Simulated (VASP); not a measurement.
# BaTiO3 (P4mm) in VASP: notebook

The runs below take BaTiO3 through single point, with LDA, PBE.

All numbers are computed with VASP 6.6.1; they aren't measurements. Logs are shortened: lines on timing, memory, paths and dates and some standing lists are left out, and cuts for length are marked.

**1. The cell of the first run**

It takes space group P4mm (No. 99, tetragonal). Conventional cell: a = 4.000 Å, b = 4.000 Å, c = 4.018 Å, α = 90.00°, β = 90.00°, γ = 90.00°. Ba (site symmetry 4mm) has 12 O at 2.79 to 2.88 Å and 8 Ti at 3.45 to 3.49 Å within 3.7 Å. Ti (site symmetry 4mm) has 6 O at 1.89 to 2.13 Å within 2.5 Å. O (site symmetry 2mm) has 2 Ti at 2.00 Å and 4 Ba at 2.79 to 2.88 Å and 8 O at 2.83 to 2.84 Å within 2.9 Å. Within 2.5 Å of O (site symmetry 4mm) lie 2 Ti at 1.89 to 2.13 Å.

**2. Single point, LDA**

File INCAR:

```
SYSTEM = BaTiO3
ALGO     = Normal         ! electronic algorithm
EDIFF    = 1E-6           ! SCF threshold, eV
ENCUT    = 1340           ! plane-wave cutoff, eV
GGA      = CA             ! functional
GGA_COMPAT= .False.      
ISIF     = 2              ! what is computed and relaxed
ISMEAR   = 0              ! smearing method
LASPH    = .True.         ! aspherical terms in the spheres
LCHARG   = .True.         ! write CHGCAR
LELF     = .True.         ! ELF
LREAL    = .False.        ! projectors in reciprocal space
LVHAR    = .True.       
LWAVE    = .False.        ! write WAVECAR
NBANDS   = 28             ! bands
NELM     = 120            ! most SCF steps
PREC     = Accurate       ! precision mode
SIGMA    = 0.1            ! smearing width, eV
```

File KPOINTS:

```
k-points
0
Gamma
  6 6 6
  0 0 0
```

File POSCAR:

```
BaTiO3
1.0
    3.9998000000      0.0000000000      0.0000000000
    0.0000000000      3.9998000000      0.0000000000
    0.0000000000      0.0000000000      4.0180000000
Ba Ti O
1 1 3
Direct
    0.0000000000      0.0000000000      0.0000000000
    0.5000000000      0.5000000000      0.4900000000
    0.0000000000      0.5000000000      0.5170000000
    0.5000000000      0.0000000000      0.5170000000
    0.5000000000      0.5000000000      0.0190000000
```

Potentials or basis: VASP PAW LDA potentials, release 64 (Ba_sv, Ti_sv, O_h).

Started as:

```bash
> cat potpaw_LDA.64/Ba_sv/POTCAR potpaw_LDA.64/Ti_sv/POTCAR potpaw_LDA.64/O_h/POTCAR > POTCAR
> mpirun -np 1 vasp_std > vasp.out
```

OUTCAR:

```text
SYSTEM = BaTiO3
   EDIFF = 1E-6
   ENCUT = 1340
   GGA = CA
   ISIF = 2
   ISMEAR = 0
   LASPH = .True.
   LREAL = .False.
   NELM = 120
   PREC = Accurate

 ion  position               nearest neighbor table
   1  0.000  0.000  0.000-   3 2.79   4 2.79   3 2.79   4 2.79   5 2.83   5 2.83   5 2.83   5 2.83
                             4 2.88   3 2.88   4 2.88   3 2.88   2 3.45   2 3.45   2 3.45   2 3.45
   2  0.500  0.500  0.490-   5 1.89   4 2.00   3 2.00   4 2.00   3 2.00   5 2.13   1 3.45   1 3.45
                             1 3.45   1 3.45   1 3.49   1 3.49   1 3.49   1 3.49
   3  0.000  0.500  0.517-   2 2.00   2 2.00   1 2.79   1 2.79   1 2.88   1 2.88
   4  0.500  0.000  0.517-   2 2.00   2 2.00   1 2.79   1 2.79   1 2.88   1 2.88
   5  0.500  0.500  0.019-   2 1.89   2 2.13   1 2.83   1 2.83   1 2.83   1 2.83

  LATTYP: Found a simple tetragonal cell.
 ALAT       =     3.9998000000
 C/A-ratio  =     1.0045502275

  Lattice vectors:

 A1 = (   3.9998000000,   0.0000000000,   0.0000000000)
 A2 = (   0.0000000000,   3.9998000000,   0.0000000000)
 A3 = (   0.0000000000,   0.0000000000,   4.0180000000)

Analysis of symmetry for initial positions (statically):
=====================================================================
 Subroutine PRICEL returns:
 Original cell was already a primitive cell.

 Routine SETGRP: Setting up the symmetry group for a
 simple tetragonal supercell.

 Subroutine GETGRP returns: Found  8 space group operations
 (whereof  8 operations were pure point group operations)
 out of a pool of 16 trial point group operations.

The static configuration has the point symmetry C_4v.

Analysis of symmetry for dynamics (positions and initial velocities):
=====================================================================
 Subroutine PRICEL returns:
 Original cell was already a primitive cell.

 Routine SETGRP: Setting up the symmetry group for a
 simple tetragonal supercell.

 Subroutine GETGRP returns: Found  8 space group operations
 (whereof  8 operations were pure point group operations)
 out of a pool of 16 trial point group operations.

The dynamic configuration has the point symmetry C_4v.

 Subroutine INISYM returns: Found  8 space group operations
 (whereof  8 operations are pure point group operations),
 and found     1 'primitive' translations

----------------------------------------------------------------------------------------

                                     Primitive cell

  volume of cell :      64.2816

  direct lattice vectors                    reciprocal lattice vectors
     3.999800000  0.000000000  0.000000000     0.250012501  0.000000000  0.000000000
     0.000000000  3.999800000  0.000000000     0.000000000  0.250012501  0.000000000
     0.000000000  0.000000000  4.018000000     0.000000000  0.000000000  0.248880040

  length of vectors
     3.999800000  3.999800000  4.018000000     0.250012501  0.250012501  0.248880040

  position of ions in fractional coordinates (direct lattice)
     0.000000000  0.000000000  0.000000000
     0.500000000  0.500000000  0.490000000
     0.000000000  0.500000000  0.517000000
     0.500000000  0.000000000  0.517000000
     0.500000000  0.500000000  0.019000000

  ion indices of the primitive-cell ions
   primitive index   ion index
                 1           1
                 2           2
                 3           3
                 4           4
                 5           5

----------------------------------------------------------------------------------------

 KPOINTS: k-points

Automatic generation of k-mesh.
 Grid dimensions read from file:
 generate k-points for:    6    6    6

 Generating k-lattice:

  Cartesian coordinates                     Fractional coordinates (reciprocal lattice)
     0.041668750  0.000000000  0.000000000     0.166666667  0.000000000  0.000000000
     0.000000000  0.041668750  0.000000000     0.000000000  0.166666667  0.000000000
     0.000000000  0.000000000  0.041480007     0.000000000  0.000000000  0.166666667

  Length of vectors
     0.041668750  0.041668750  0.041480007

  Shift w.r.t. Gamma in fractional coordinates (k-lattice)
     0.000000000  0.000000000  0.000000000

 Subroutine IBZKPT returns following result:
 ===========================================

 Found     40 irreducible k-points:

 Following reciprocal coordinates:
            Coordinates               Weight
  0.000000  0.000000  0.000000      1.000000
  0.166667  0.000000  0.000000      4.000000
  0.333333  0.000000  0.000000      4.000000
  0.500000  0.000000  0.000000      2.000000
  0.166667  0.166667  0.000000      4.000000
  0.333333  0.166667  0.000000      8.000000
[... 16 lines left out ...]
  0.333333  0.000000  0.333333      8.000000
  0.500000  0.000000  0.333333      4.000000
 [... further k-points ...]
   k-points           NKPTS =     40   k-points in BZ     NKDIM =     40   number of bands    NBANDS=     28
   number of dos      NEDOS =    301   number of ions     NIONS =      5
   total plane-waves  NPLWV = 110592
   dimension x,y,z NGX =    48 NGY =   48 NGZ =   48
   dimension x,y,z NGXF=    96 NGYF=   96 NGZF=   96
   ions per type =               1   1   3
   NGX,Y,Z   is equivalent  to a cutoff of  19.95, 19.95, 19.86 a.u.
   NGXF,Y,Z  is equivalent  to a cutoff of  39.90, 39.90, 39.72 a.u.
 SYSTEM =  BaTiO3
   PREC   = accura    normal or accurate (medium, high low for compatibility)
   ISTART =      0    job   : 0-new  1-cont  2-samecut
   ICHARG =      2    charge: 1-file 2-atom 10-const
   ISPIN  =      1    spin polarized calculation?
   LNONCOLLINEAR =      F non collinear calculations
   LSORBIT =      F    spin-orbit coupling
   LASPH  =      T    aspherical Exc in radial PAW
   ENCUT  = 1340.0 eV  98.49 Ry    9.92 a.u.  11.94 11.94 11.99*2*pi/ulx,y,z
   NELM   =    120;   NELMIN=  2; NELMDL= -5     # of ELM steps
   EDIFF  = 0.1E-05   stopping-criterion for ELM
   LREAL  =      F    real-space projection
   EDIFFG = 0.1E-04   stopping-criterion for IOM
   NSW    =      0    number of steps for IOM
   IBRION =     -1    ionic relax: 0-MD 1-quasi-New 2-CG
   NFREE  =      0    steps in history (QN), initial steepest desc. (CG)
   ISIF   =      2    stress and relaxation
   ISYM   =      2    0-nonsym 1-usesym 2-fastsym
   POTIM  = 0.5000    time-step for ionic-motion
   TEBEG  =    0.0;   TEEND  =   0.0 temperature during run
   PSTRESS=    0.0 pullay stress
   NELECT =      40.0000    total number of electrons
   NUPDOWN=      -1.0000    fix difference up-down
   EMIN   =  10.00;   EMAX   =-10.00  energy-range for DOS
   EFERMI =   0.00;   METHOD = LEGACY
   ISMEAR =     0;   SIGMA  =   0.10  broadening in eV -4-tet -1-fermi 0-gaus
   EFERMI_NEDOS =   21; number of points for ismear=-14 and -15
   IALGO  =     38    algorithm
   IMIX   =      4    mixing-type and parameters
     AMIX     =   0.40;   BMIX     =  1.00
     AMIX_MAG =   1.60;   BMIX_MAG =  1.00
  volume/ion in A,a.u.               =      12.86        86.76
  Fermi-wavevector in a.u.,A,eV,Ry     =   1.397653  2.641181 26.578078  1.953434
  Thomas-Fermi vector in A             =   2.520888
   LORBIT       =      0    0 simple, 1 ext, 2 COOP (PROOUT), +10 PAW based schemes
   GGA     = CA    functional components
   LHFCALC =     F    Hartree Fock is set to
   AEXX    =    0.0000 exact exchange contribution
   IVDW    =     0    specifies the selected vdW correction
   LEPSILON=     F    determine dielectric tensor
   LRPA    =     F    only Hartree local field effects (RPA)
 non-spin polarized calculation
 Gauss-broadening in eV      SIGMA  =   0.10
  energy-cutoff  :     1340.00
  volume of cell :       64.28
 maximum number of plane-waves:      7200
 NGX is ok and might be reduce to    48

 number of electron      39.9999998 magnetization

 Free energy of the ion-electron system (eV)
  ---------------------------------------------------
  ext. energy  EPLUGINS =         0.00000000
  ---------------------------------------------------
  free energy    TOTEN  =       -44.14145205 eV

  energy without entropy =      -44.14145205  energy(sigma->0) =      -44.14145205

 E-fermi :   4.4584     XC(G=0): -11.7255

 val. band max:        3.8942645240   @ k =   0.5000   0.5000   0.5000
 cond. band min:       5.5812588062   @ k =   0.0000   0.0000   0.0000
 fundamental gap:      1.6869942822
 Fermi energy:         4.4583845810

 k-point     1 :       0.0000    0.0000    0.0000
  band No.  band energies     occupation
      1     -51.9543      2.00000
      2     -28.5984      2.00000
      3     -28.5676      2.00000
      4     -28.5676      2.00000
      5     -20.8034      2.00000
      6     -12.7102      2.00000
[... 20 lines left out ...]
     27       8.7902      0.00000
     28      11.0121      0.00000

 k-point     2 :       0.1667    0.0000    0.0000
  band No.  band energies     occupation
      1     -51.9541      2.00000
      2     -28.5979      2.00000
      3     -28.5812      2.00000
      4     -28.5671      2.00000
      5     -20.7731      2.00000
      6     -12.7398      2.00000
[... 20 lines left out ...]
     27       9.3082      0.00000
     28      11.6724      0.00000

 k-point     3 :       0.3333    0.0000    0.0000
  band No.  band energies     occupation
      1     -51.9535      2.00000
      2     -28.6083      2.00000
      3     -28.5967      2.00000
      4     -28.5660      2.00000
      5     -20.7112      2.00000
      6     -12.8806      2.00000
[... 20 lines left out ...]
     27      10.5516      0.00000
     28      12.1035      0.00000

 k-point     4 :       0.5000    0.0000    0.0000
  band No.  band energies     occupation
      1     -51.9532      2.00000
      2     -28.6216      2.00000
      3     -28.5962      2.00000
      4     -28.5654      2.00000
      5     -20.6796      2.00000
      6     -12.9717      2.00000
[... 578 lines left out ...]
     27      11.0669      0.00000
     28      12.4704      0.00000

 k-point    23 :       0.3333    0.0000    0.3333
  band No.  band energies     occupation
      1     -51.9528      2.00000
      2     -28.6348      2.00000
      3     -28.6058      2.00000
      4     -28.5645      2.00000
      5     -20.6464      2.00000
      6     -12.5765      2.00000
[... 20 lines left out ...]
     27      12.1989      0.00000
     28      12.4687      0.00000

 k-point    24 :       0.5000    0.0000    0.3333
  band No.  band energies     occupation
      1     -51.9525      2.00000
      2     -28.6340      2.00000
      3     -28.6189      2.00000
      4     -28.5639      2.00000
      5     -20.6233      2.00000
      6     -12.5302      2.00000
[... 20 lines left out ...]
     27      11.9829      0.00000
     28      13.2813      0.00000

 [... further k-points ...]

------------------------ aborting loop because EDIFF is reached ----------------------------------------

  FORCE on cell =-STRESS in cart. coord.  units (eV):
  Direction    XX          YY          ZZ          XY          YZ          ZX
  --------------------------------------------------------------------------------------
  -------------------------------------------------------------------------------------
  Total       -2.8144377     -2.8144377     -2.4368982      0.0000000      0.0000000      0.0000000
  in kB      -70.1480718    -70.1480718    -60.7381407      0.0000000      0.0000000      0.0000000
  external PRESSURE =     -67.0114281 kB  Pullay stress =       0.0000000 kB

 VOLUME and BASIS-vectors are now :
 -----------------------------------------------------------------------------
  energy-cutoff  :     1340.00
  volume of cell :       64.28
      direct lattice vectors                 reciprocal lattice vectors
     3.999800000  0.000000000  0.000000000     0.250012501  0.000000000  0.000000000
     0.000000000  3.999800000  0.000000000     0.000000000  0.250012501  0.000000000
     0.000000000  0.000000000  4.018000000     0.000000000  0.000000000  0.248880040

 POSITION                                       TOTAL-FORCE (eV/Angst)
 -----------------------------------------------------------------------------------
      0.00000      0.00000      0.00000         0.000000     -0.000000      0.040268
      1.99990      1.99990      1.96882         0.000000      0.000000     -0.175982
      0.00000      1.99990      2.07731         0.000000     -0.000000     -0.123138
      1.99990      0.00000      2.07731         0.000000     -0.000000     -0.123138
      1.99990      1.99990      0.07634         0.000000      0.000000      0.381990
 -----------------------------------------------------------------------------------
    total drift:                                0.000000      0.000000     -0.000989

  FREE ENERGIE OF THE ION-ELECTRON SYSTEM (eV)
  ---------------------------------------------------
  free  energy   TOTEN  =       -44.1414520492 eV

  energy  without entropy=      -44.1414520492  energy(sigma->0) =      -44.14145205
```

Run time: 3.8 min. Hardware: 1 thread of Intel Xeon Platinum 8375C at 2.90GHz (Ice Lake), shared host; peak memory 0.49 GiB.

Results:

```
Free energy            : -44.1415 eV
Pressure               : -6.7 GPa
Largest force          : 0.382 eV/Å
Band gap on the k mesh : 1.69 eV (least direct gap 1.98 eV)
```

Forces on the atoms (eV/Å):
```
Ba   0.000  0.000  0.040
Ti   0.000  0.000 -0.176
O    0.000  0.000 -0.123
O    0.000  0.000 -0.123
O    0.000  0.000  0.382
```

Stress tensor (GPa, compression positive):
```
-7.01  0.00  0.00
 0.00 -7.01  0.00
 0.00  0.00 -6.07
```

Caveat: the cell stands under tension; spin-orbit coupling is left out, which moves the levels of the heavy elements. A k mesh can miss the band edges.

**3. Single point, PBE**

File INCAR:

```
ALGO = Normal ; EDIFF = 1E-6
ENCUT = 1340 ; GGA = PE
GGA_COMPAT = F ; ISIF = 2
ISMEAR = 0 ; LASPH = T
LCHARG = F ; LREAL = F
LWAVE = F ; NBANDS = 28
NELM = 120 ; PREC = Accurate
SIGMA = 0.015
```

File KPOINTS:

```
k-points
0
Gamma
  7 7 7
```

POSCAR is that of step 2.

Potentials or basis: VASP PAW PBE potentials, release 64 (Ba_sv, Ti_sv, O_h).

Started as:

```bash
> cat potpaw_PBE.64/Ba_sv/POTCAR potpaw_PBE.64/Ti_sv/POTCAR potpaw_PBE.64/O_h/POTCAR > POTCAR
> mpirun -np 1 vasp_std > vasp.out
```

OUTCAR:

```text
EDIFF = 1E-6
   ENCUT = 1340
   GGA = PE
   ISIF = 2
   ISMEAR = 0
   LASPH = T
   LREAL = F
   NELM = 120
   PREC = Accurate

 ion  position               nearest neighbor table
   1  0.000  0.000  0.000-   3 2.79   4 2.79   3 2.79   4 2.79   5 2.83   5 2.83   5 2.83   5 2.83
                             4 2.88   3 2.88   4 2.88   3 2.88   2 3.45   2 3.45   2 3.45   2 3.45
   2  0.500  0.500  0.490-   5 1.89   4 2.00   3 2.00   4 2.00   3 2.00   5 2.13   1 3.45   1 3.45
                             1 3.45   1 3.45   1 3.49   1 3.49   1 3.49   1 3.49
   3  0.000  0.500  0.517-   2 2.00   2 2.00   1 2.79   1 2.79   1 2.88   1 2.88
   4  0.500  0.000  0.517-   2 2.00   2 2.00   1 2.79   1 2.79   1 2.88   1 2.88
   5  0.500  0.500  0.019-   2 1.89   2 2.13   1 2.83   1 2.83   1 2.83   1 2.83

  LATTYP: Found a simple tetragonal cell.
 ALAT       =     3.9998000000
 C/A-ratio  =     1.0045502275

  Lattice vectors:

 A1 = (   3.9998000000,   0.0000000000,   0.0000000000)
 A2 = (   0.0000000000,   3.9998000000,   0.0000000000)
 A3 = (   0.0000000000,   0.0000000000,   4.0180000000)

Analysis of symmetry for initial positions (statically):
[... 181 lines left out ...]

 val. band max:        4.1064960938   @ k =   0.4286   0.4286   0.4286
 cond. band min:       5.9776133230   @ k =   0.0000   0.0000   0.0000
 fundamental gap:      1.8711172292
 Fermi energy:         4.2065069632

 k-point     1 :       0.0000    0.0000    0.0000
  band No.  band energies     occupation
      1     -52.3977      2.00000
      2     -28.6381      2.00000
      3     -28.6084      2.00000
      4     -28.6084      2.00000
      5     -20.6531      2.00000
      6     -12.7161      2.00000
[... 733 lines left out ...]
     27      12.5964      0.00000
     28      13.0544      0.00000

 [... further k-points ...]

------------------------ aborting loop because EDIFF is reached ----------------------------------------

  FORCE on cell =-STRESS in cart. coord.  units (eV):
  Direction    XX          YY          ZZ          XY          YZ          ZX
  --------------------------------------------------------------------------------------
  -------------------------------------------------------------------------------------
  Total        1.4986736      1.4986736      1.8552756      0.0000000      0.0000000      0.0000000
  in kB       37.3534867     37.3534867     46.2415649      0.0000000      0.0000000      0.0000000
  external PRESSURE =      40.3161794 kB  Pullay stress =       0.0000000 kB

 VOLUME and BASIS-vectors are now :
 -----------------------------------------------------------------------------
  energy-cutoff  :     1340.00
  volume of cell :       64.28
      direct lattice vectors                 reciprocal lattice vectors
     3.999800000  0.000000000  0.000000000     0.250012501  0.000000000  0.000000000
     0.000000000  3.999800000  0.000000000     0.000000000  0.250012501  0.000000000
     0.000000000  0.000000000  4.018000000     0.000000000  0.000000000  0.248880040

 POSITION                                       TOTAL-FORCE (eV/Angst)
 -----------------------------------------------------------------------------------
      0.00000      0.00000      0.00000        -0.000000     -0.000000      0.077742
      1.99990      1.99990      1.96882        -0.000000     -0.000000     -0.133975
      0.00000      1.99990      2.07731         0.000000     -0.000000     -0.117287
      1.99990      0.00000      2.07731        -0.000000     -0.000000     -0.117287
      1.99990      1.99990      0.07634        -0.000000      0.000000      0.290807
 -----------------------------------------------------------------------------------
    total drift:                                0.000000      0.000000     -0.000605

  FREE ENERGIE OF THE ION-ELECTRON SYSTEM (eV)
  ---------------------------------------------------
  free  energy   TOTEN  =       -40.0104992041 eV

  energy  without entropy=      -40.0104992041  energy(sigma->0) =      -40.01049920
```

It took 5.4 min on 1 thread of Intel Xeon Platinum 8259CL at 2.50GHz (Skylake/Cascade Lake), shared host; peak memory 0.54 GiB.

Results:

| Quantity | Value |
| --- | --- |
| Free energy | -40.0105 eV |
| Pressure | 4.0 GPa |
| Largest force | 0.291 eV/Å |
| Band gap on the k mesh | 1.87 eV (least direct gap 2.06 eV) |

Forces on the atoms (eV/Å):
```
Ba   0.000  0.000  0.078
Ti   0.000  0.000 -0.134
O    0.000  0.000 -0.117
O    0.000  0.000 -0.117
O    0.000  0.000  0.291
```

Stress tensor (GPa, compression positive):
```
3.74 0.00 0.00
0.00 3.74 0.00
0.00 0.00 4.62
```

Levels at points of the mesh, in eV from the valence-band top:
| k point | band 16 | band 17 | band 18 | band 19 | band 20 | band 21 | band 22 | band 23 | band 24 | band 25 |
| --- | --- | --- | --- | --- | --- | --- | --- | --- | --- | --- |
| (0.00, 0.00, 0.00) | -1.13 | -1.04 | -0.21 | -0.19 | -0.19 | 1.87 | 2.09 | 2.09 | 4.06 | 4.16 |

Caveat: the cell stands under pressure; spin-orbit coupling is left out, which moves the levels of the heavy elements. A k mesh can miss the band edges.

[end of part 1 of 2]
